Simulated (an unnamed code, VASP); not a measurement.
**Two plane-wave programs on AlRu5**

```
Al Ru
1.0
     2.70000    0.00000    0.00000
    -1.35000    2.33827    0.00000
     0.00000    0.00000   12.45000
Al Ru
1 5
Cartesian
  0.0000 0.0000 0.0000
  0.0000 1.5588 2.0750
  0.0000 0.0000 4.1500
  0.0000 1.5588 6.2250
  0.0000 1.5588 10.3750
  0.0000 0.0000 8.3000
```

Alike in both runs: task relaxation of cell and atoms; functional PBE; k mesh 7 × 7 × 2; occupations gaussian, width 0.2 eV; no spin polarisation.

|  | VASP | unnamed code |
| --- | --- | --- |
| version | VASP 6.6.1 | unnamed code |
| potentials or method | VASP PAW PBE potentials, release 64 (Al, Ru_pv) | scalar-relativistic, plane waves, PAW |
| plane-wave cutoff (eV) | 600 | 420 |
| valence electrons in the cell | 73 | 83 |

The unnamed code gave:

* gap on the k mesh at the Fermi level, each at its own relaxed structure (eV): none
* relaxed volume (Å³/atom): 13.85
* relaxed length of the cell vector where the two differ most in proportion (Å): 12.632

Which values does VASP return?

gap on the k mesh at the Fermi level, each at its own relaxed structure (eV): none; relaxed volume (Å³/atom): 13.84; relaxed length of the cell vector where the two differ most in proportion (Å): 12.627.

A gap of «none» marks a metal or a gap that the smearing closes. VASP's potentials hold 73 valence electrons a cell and the unnamed code's 83, so a difference there can come from the potentials and not from the codes.

The k mesh is coarse, so the values compare programs but aren't converged.

Run times:

- unnamed code: 13 s of wall time on 1 thread of an Intel Xeon 6975P-C (Granite Rapids), started by `dft run input.yaml --threads 1 --pin off --max-ram 2560MiB --backend cpu --events-out ev --progress --plain --runs-dir out`.

Each run was timed once on a shared host, so it is rough. The unnamed code's time covers its whole relaxation, of 5 steps. The unnamed code was a development build.
